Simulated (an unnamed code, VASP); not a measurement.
AlP in VASP and in the unnamed code

Contents of INCAR:

```
  ALGO = Normal
  EDIFF = 1E-6
  ENCUT = 500
  GGA = PE
  GGA_COMPAT = False
  ISIF = 2
  ISMEAR = -1
  LASPH = True
  LCHARG = False
  LREAL = False
  LWAVE = False
  NBANDS = 11
  NELM = 120
  PREC = Accurate
  SIGMA = 0.02
```

File KPOINTS:

```
k-points
0
Gamma
  8 8 8
```

File POSCAR:

```
AlP
1.0
    0.0000000000      2.7392607939      2.7392607939
    2.7392607939      0.0000000000      2.7392607939
    2.7392607939      2.7392607939      0.0000000000
Al P
1 1
Direct
    0.0000000000      0.0000000000      0.0000000000
    0.2500000000      0.2500000000      0.2500000000
```

Input for the unnamed code:

```yaml
crystal:
  lattice:
    - [0.0, 2.7392607939, 2.7392607939]
    - [2.7392607939, 0.0, 2.7392607939]
    - [2.7392607939, 2.7392607939, 0.0]
  atoms:
    - { symbol: Al, position: [0.0, 0.0, 0.0] }
    - { symbol: P, position: [0.25, 0.25, 0.25] }
kpoints:
  mp_grid: { grid: [8, 8, 8] }
  band_path:
    path:
      - [0.0, 0.0, 0.0]
      - [-0.5, -0.5, 0.0]
      - [-0.375, -0.375, 0.25]
      - [-0.375, 0.0, 0.375]
      - [0.0, 0.0, 0.5]
      - [-0.5, -0.25, 0.25]
      - [0.0, 0.5, 0.5]
    npoints: 1
hamiltonian:
  xc: pbe
scf:
  occupations: { method: fermi_dirac, width: 0.02 }
  n_extra_bands: 4
output:
  forces: true
  stress: true
  eigenvalues: true
```

Alike in both runs: task single point; functional PBE; k mesh 8 × 8 × 8; occupations fermi-dirac, width 0.02 eV; no spin polarisation.

|  | VASP | unnamed code |
| --- | --- | --- |
| version | VASP 6.6.1 | unnamed code |
| potentials or method | VASP PAW PBE potentials, release 64 (Al, P) | plane waves, PAW |
| plane-wave cutoff (eV) | 500 | 420 |
| valence electrons in the cell | 8 | 8 |

The unnamed code gave:

| Item | Value |
| --- | --- |
| gap on the k mesh at the Fermi level (eV) | 1.60 |
| pressure (GPa) | 1.4 |

**Question.** Estimate VASP's values.

**Answer.** gap on the k mesh at the Fermi level (eV): 1.60; pressure (GPa): 1.3.

Time and hardware:

|  | VASP | unnamed code |
| --- | --- | --- |
| wall time | not given | 0.49 s |
| run on | 1 core | 4 threads |
| processor | Intel Xeon 8259CL | Intel Xeon Platinum 8488C (Sapphire Rapids) |
| launch command | `mpirun -np 1 vasp_std > vasp.out` | `dft run input.yaml --threads 4 --pin off --max-ram 4608MiB --backend cpu --events-out ev --progress --plain --runs-dir out` |

Each run was timed once on a shared host, so it is rough. A time includes anything else that the run computed. The unnamed code was a development build. These times show the scale of the cost.
